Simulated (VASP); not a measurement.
# BiPb4 in VASP: single point with PBE

Aim: the single point of BiPb4 with PBE.

Program: VASP 6.6.1. These are calculated values, not measurements. Logs are shortened: lines on timing, memory, paths and dates and some standing lists are left out, and cuts for length are marked.

**1. The cell of the first run**

The cell holds a slab with vacuum, 5 atoms: a = 3.563 Å, b = 5.039 Å, c = 23.127 Å, α = 90.00°, β = 90.00°, γ = 90.00°.

**2. Single point, PBE**

INCAR

```
SYSTEM = BiPb4
PREC = Accurate
ENCUT = 400
EDIFF = 1E-6
ISMEAR = -1
SIGMA = 0.1
LREAL = .FALSE.
LASPH = .TRUE.
NELM = 120
ALGO = Normal
ISIF = 2
LWAVE = .FALSE.
LCHARG = .FALSE.
LDIPOL = .TRUE.
IDIPOL = 3
DIPOL = 0.5 0.5 0.500
GGA = PE
NBANDS = 44
GGA_COMPAT = .FALSE.
NELMDL = -8
```

KPOINTS

```
regular mesh
0
G
  12 8 1
  0 0 0
```

POSCAR

```
BiPb4
1.0
    3.5634551253      0.0000000000      0.0000000000
    0.0000000000      5.0394865671      0.0000000000
    0.0000000000      0.0000000000     23.1269000000
Bi Pb
1 4
Direct
    0.0000000000      0.0000000000      0.3566283126
    0.5000000000      0.5000000000      0.4218641746
    0.0000000000      0.0000000000      0.5000000013
    0.5000000000      0.5000000000      0.5781358269
    0.0000000000      0.0000000000      0.6433716846
```

Potentials or basis: VASP PAW PBE potentials, release 64 (Bi_d, Pb_d).

Launch:

```
cat potpaw_PBE.64/Bi_d/POTCAR potpaw_PBE.64/Pb_d/POTCAR > POTCAR
mpirun -np 1 vasp_std > vasp.out
```

OUTCAR:

```text
SYSTEM = BiPb4
   PREC = Accurate
   ENCUT = 400
   EDIFF = 1E-6
   ISMEAR = -1
   LREAL = .FALSE.
   LASPH = .TRUE.
   NELM = 120
   ISIF = 2
   GGA = PE
   NELMDL = -8

 ion  position               nearest neighbor table
   1  0.000  0.000  0.357-   3 3.32   2 3.44   2 3.44   2 3.44   2 3.44
   2  0.500  0.500  0.422-   1 3.44   1 3.44   1 3.44   1 3.44   3 3.58   3 3.58   3 3.58   3 3.58
                             4 3.61
   3  0.000  0.000  0.500-   5 3.32   1 3.32   4 3.58   4 3.58   4 3.58   4 3.58   2 3.58   2 3.58
                             2 3.58   2 3.58
   4  0.500  0.500  0.578-   5 3.44   5 3.44   5 3.44   5 3.44   3 3.58   3 3.58   3 3.58   3 3.58
                             2 3.61
   5  0.000  0.000  0.643-   3 3.32   4 3.44   4 3.44   4 3.44   4 3.44

  LATTYP: Found a simple orthorhombic cell.
 ALAT       =     3.5634551253
 B/A-ratio  =     1.4142135624
 C/A-ratio  =     6.4900213941

  Lattice vectors:

 A1 = (   3.5634551253,   0.0000000000,   0.0000000000)
 A2 = (   0.0000000000,   5.0394865671,   0.0000000000)
 A3 = (   0.0000000000,   0.0000000000,  23.1269000000)

Analysis of symmetry for initial positions (statically):
=====================================================================
 Subroutine PRICEL returns:
 Original cell was already a primitive cell.

 Routine SETGRP: Setting up the symmetry group for a
 simple orthorhombic supercell.

 Subroutine GETGRP returns: Found  4 space group operations
 (whereof  4 operations were pure point group operations)
 out of a pool of  8 trial point group operations.

The static configuration has the point symmetry C_2v.

Analysis of symmetry for dynamics (positions and initial velocities):
=====================================================================
 Subroutine PRICEL returns:
 Original cell was already a primitive cell.

 Routine SETGRP: Setting up the symmetry group for a
 simple orthorhombic supercell.

 Subroutine GETGRP returns: Found  4 space group operations
 (whereof  4 operations were pure point group operations)
 out of a pool of  8 trial point group operations.

The dynamic configuration has the point symmetry C_2v.

 Subroutine INISYM returns: Found  4 space group operations
 (whereof  4 operations are pure point group operations),
 and found     1 'primitive' translations

----------------------------------------------------------------------------------------

                                     Primitive cell

  volume of cell :     415.3125

  direct lattice vectors                    reciprocal lattice vectors
     3.563455125  0.000000000  0.000000000     0.280626517  0.000000000  0.000000000
     0.000000000  5.039486567  0.000000000     0.000000000  0.198432913  0.000000000
     0.000000000  0.000000000 23.126900000     0.000000000  0.000000000  0.043239691

  length of vectors
     3.563455125  5.039486567 23.126900000     0.280626517  0.198432913  0.043239691

  position of ions in fractional coordinates (direct lattice)
     0.000000000  0.000000000  0.356628313
     0.500000000  0.500000000  0.421864175
     0.000000000  0.000000000  0.500000001
     0.500000000  0.500000000  0.578135827
     0.000000000  0.000000000  0.643371685

  ion indices of the primitive-cell ions
   primitive index   ion index
                 1           1
                 2           2
                 3           3
                 4           4
                 5           5

----------------------------------------------------------------------------------------

 KPOINTS: regular mesh

Automatic generation of k-mesh.
 Grid dimensions read from file:
 generate k-points for:   12    8    1

 Generating k-lattice:

  Cartesian coordinates                     Fractional coordinates (reciprocal lattice)
     0.023385543  0.000000000  0.000000000     0.083333333  0.000000000  0.000000000
     0.000000000  0.024804114  0.000000000     0.000000000  0.125000000  0.000000000
     0.000000000  0.000000000  0.043239691     0.000000000  0.000000000  1.000000000

  Length of vectors
     0.023385543  0.024804114  0.043239691

  Shift w.r.t. Gamma in fractional coordinates (k-lattice)
     0.000000000  0.000000000  0.000000000

 Subroutine IBZKPT returns following result:
 ===========================================

 Found     35 irreducible k-points:

 Following reciprocal coordinates:
            Coordinates               Weight
  0.000000  0.000000  0.000000      1.000000
  0.083333  0.000000  0.000000      2.000000
  0.166667  0.000000  0.000000      2.000000
  0.250000  0.000000  0.000000      2.000000
  0.333333  0.000000  0.000000      2.000000
  0.416667  0.000000  0.000000      2.000000
[... 16 lines left out ...]
  0.083333  0.375000  0.000000      4.000000
  0.166667  0.375000  0.000000      4.000000
 [... further k-points ...]
   k-points           NKPTS =     35   k-points in BZ     NKDIM =     35   number of bands    NBANDS=     44
   number of dos      NEDOS =    301   number of ions     NIONS =      5
   total plane-waves  NPLWV = 138240
   dimension x,y,z NGX =    24 NGY =   36 NGZ =  160
   dimension x,y,z NGXF=    48 NGYF=   72 NGZF=  320
   ions per type =               1   4
   NGX,Y,Z   is equivalent  to a cutoff of  11.20, 11.88, 11.50 a.u.
   NGXF,Y,Z  is equivalent  to a cutoff of  22.39, 23.75, 23.00 a.u.
 SYSTEM =  BiPb4
   PREC   = accura    normal or accurate (medium, high low for compatibility)
   ISTART =      0    job   : 0-new  1-cont  2-samecut
   ICHARG =      2    charge: 1-file 2-atom 10-const
   ISPIN  =      1    spin polarized calculation?
   LNONCOLLINEAR =      F non collinear calculations
   LSORBIT =      F    spin-orbit coupling
   LASPH  =      T    aspherical Exc in radial PAW
   ENCUT  =  400.0 eV  29.40 Ry    5.42 a.u.   5.81  8.22 37.71*2*pi/ulx,y,z
   NELM   =    120;   NELMIN=  2; NELMDL= -8     # of ELM steps
   EDIFF  = 0.1E-05   stopping-criterion for ELM
   LREAL  =      F    real-space projection
[... 7 lines left out ...]
   TEBEG  =    0.0;   TEEND  =   0.0 temperature during run
   PSTRESS=    0.0 pullay stress
   NELECT =      71.0000    total number of electrons
   NUPDOWN=      -1.0000    fix difference up-down
   EMIN   =  10.00;   EMAX   =-10.00  energy-range for DOS
   EFERMI =   0.00;   METHOD = LEGACY
   ISMEAR =    -1;   SIGMA  =   0.10  broadening in eV -4-tet -1-fermi 0-gaus
   EFERMI_NEDOS =   21; number of points for ismear=-14 and -15
   IALGO  =     38    algorithm
   IMIX   =      4    mixing-type and parameters
     AMIX     =   0.40;   BMIX     =  1.00
     AMIX_MAG =   1.60;   BMIX_MAG =  1.00
  volume/ion in A,a.u.               =      83.06       560.53
  Fermi-wavevector in a.u.,A,eV,Ry     =   0.908593  1.716991 11.232165  0.825541
  Thomas-Fermi vector in A             =   2.032537
   LORBIT       =      0    0 simple, 1 ext, 2 COOP (PROOUT), +10 PAW based schemes
   GGA     = PE    functional components
   LHFCALC =     F    Hartree Fock is set to
   AEXX    =    0.0000 exact exchange contribution
   IVDW    =     0    specifies the selected vdW correction
   LEPSILON=     F    determine dielectric tensor
   LRPA    =     F    only Hartree local field effects (RPA)
 non-spin polarized calculation
  energy-cutoff  :      400.00
  volume of cell :      415.31
 maximum number of plane-waves:      7594
 NGX is ok and might be reduce to    24
   NGX = 11   NGY = 17   NGZ = 75

 dipolmoment           0.000000      0.000000      0.020867 electrons x Angstroem

 number of electron      70.9999986 magnetization

 dipolmoment           0.000000      0.000000     -0.035543 electrons x Angstroem

 Free energy of the ion-electron system (eV)
  ---------------------------------------------------
  ext. energy  EPLUGINS =         0.00000000
  ---------------------------------------------------
  free energy    TOTEN  =       -17.43441488 eV

  energy without entropy =      -17.34305042  energy(sigma->0) =      -17.38873265

 E-fermi :   0.2415     XC(G=0):  -4.4853

 val. band max:        0.2208228746   @ k =   0.3333   0.2500   0.0000
 cond. band min:       0.2523876690   @ k =   0.5000   0.0000   0.0000
 fundamental gap:      0.0315647944
 Fermi energy:         0.2415359630

 k-point     1 :       0.0000    0.0000    0.0000
  band No.  band energies     occupation
      1     -22.5317      2.00000
      2     -22.4532      2.00000
      3     -22.4515      2.00000
      4     -22.4513      2.00000
      5     -22.4439      2.00000
      6     -16.9410      2.00000
[... 36 lines left out ...]
     43       4.5032      0.00000
     44       4.8186      0.00000

 k-point     2 :       0.0833    0.0000    0.0000
  band No.  band energies     occupation
      1     -22.5238      2.00000
      2     -22.4540      2.00000
      3     -22.4528      2.00000
      4     -22.4511      2.00000
      5     -22.4464      2.00000
      6     -16.9279      2.00000
[... 36 lines left out ...]
     43       4.1519      0.00000
     44       4.5730      0.00000

 k-point     3 :       0.1667    0.0000    0.0000
  band No.  band energies     occupation
      1     -22.5022      2.00000
      2     -22.4609      2.00000
      3     -22.4536      2.00000
      4     -22.4518      2.00000
      5     -22.4505      2.00000
      6     -16.9001      2.00000
[... 36 lines left out ...]
     43       4.0525      0.00000
     44       4.4102      0.00000

 k-point     4 :       0.2500    0.0000    0.0000
  band No.  band energies     occupation
      1     -22.4740      2.00000
      2     -22.4701      2.00000
      3     -22.4631      2.00000
      4     -22.4498      2.00000
      5     -22.4491      2.00000
      6     -16.9000      2.00000
[... 882 lines left out ...]
     43       4.8055      0.00000
     44       4.9061      0.00000

 k-point    23 :       0.0833    0.3750    0.0000
  band No.  band energies     occupation
      1     -22.5234      2.00000
      2     -22.4542      2.00000
      3     -22.4522      2.00000
      4     -22.4510      2.00000
      5     -22.4466      2.00000
      6     -16.9102      2.00000
[... 36 lines left out ...]
     43       4.4317      0.00000
     44       4.7498      0.00000

 k-point    24 :       0.1667    0.3750    0.0000
  band No.  band energies     occupation
      1     -22.5019      2.00000
      2     -22.4610      2.00000
      3     -22.4540      2.00000
      4     -22.4511      2.00000
      5     -22.4498      2.00000
      6     -16.8902      2.00000
[... 36 lines left out ...]
     43       4.0057      0.00000
     44       4.8062      0.00000

 [... further k-points ...]

------------------------ aborting loop because EDIFF is reached ----------------------------------------

 vacuum level on the upper side and lower side of the slab       (xc-potential included)        -0.286         0.034

  FORCE on cell =-STRESS in cart. coord.  units (eV):
  Direction    XX          YY          ZZ          XY          YZ          ZX
  --------------------------------------------------------------------------------------
  -------------------------------------------------------------------------------------
  Total       -1.2552536     -0.4492545      0.4185990      0.0000000      0.0000000      0.0000000
  in kB       -4.8424712     -1.7331174      1.6148559      0.0000000      0.0000000      0.0000000
  external PRESSURE =      -1.6535776 kB  Pullay stress =       0.0000000 kB

 VOLUME and BASIS-vectors are now :
 -----------------------------------------------------------------------------
  energy-cutoff  :      400.00
  volume of cell :      415.31
      direct lattice vectors                 reciprocal lattice vectors
     3.563455125  0.000000000  0.000000000     0.280626517  0.000000000  0.000000000
     0.000000000  5.039486567  0.000000000     0.000000000  0.198432913  0.000000000
     0.000000000  0.000000000 23.126900000     0.000000000  0.000000000  0.043239691

 POSITION                                       TOTAL-FORCE (eV/Angst)
 -----------------------------------------------------------------------------------
      0.00000      0.00000      8.24771         0.000000      0.000000      0.080305
      1.78173      2.51974      9.75641         0.000000      0.000000     -0.191641
      0.00000      0.00000     11.56345         0.000000      0.000000     -0.020648
      1.78173      2.51974     13.37049         0.000000      0.000000      0.000021
      0.00000      0.00000     14.87919         0.000000      0.000000      0.131963
 -----------------------------------------------------------------------------------
    total drift:                                0.000000      0.000000      0.000726

  FREE ENERGIE OF THE ION-ELECTRON SYSTEM (eV)
  ---------------------------------------------------
  free  energy   TOTEN  =       -17.4344148792 eV

  energy  without entropy=      -17.3430504212  energy(sigma->0) =      -17.38873265

 vacuum level on the upper side and lower side of the slab         3.927         4.248
```

Run time: 6.6 min. Hardware: 1 thread of Intel Xeon 6975P-C (Granite Rapids), shared host; peak memory 0.58 GiB.

What came out:

```yaml
Free_energy: -17.4344 eV
Largest_force: 0.192 eV/Å
Band_gap_on_the_k_mesh: zero (an odd number of electrons rules out a gap without spin polarisation)
```

Forces in eV/Å, atoms in the order of the input:
```
Bi   0.000  0.000  0.080
Pb   0.000  0.000 -0.192
Pb   0.000  0.000 -0.021
Pb   0.000  0.000  0.000
Pb   0.000  0.000  0.132
```

Levels at points of the mesh, in eV from the Fermi level:
| k point | band 33 | band 34 | band 35 | band 36 | band 37 | band 38 | band 39 | band 40 |
| --- | --- | --- | --- | --- | --- | --- | --- | --- |
| (0.00, 0.00, 0.00) | -1.92 | -0.94 | 0.16 | 0.33 | 1.04 | 1.83 | 2.82 | 2.82 |
| (0.50, 0.00, 0.00) | -1.81 | -1.22 | -1.19 | 0.01 | 0.62 | 0.70 | 0.92 | 1.31 |
| (0.00, 0.50, 0.00) | -1.23 | -0.89 | 1.06 | 2.17 | 2.91 | 2.96 | 3.90 | 4.03 |
| (0.50, 0.50, 0.00) | -3.07 | -2.79 | -1.43 | -1.07 | -0.24 | 0.24 | 1.15 | 2.06 |

Caveat: spin-orbit coupling is left out, which moves the levels of the heavy elements.
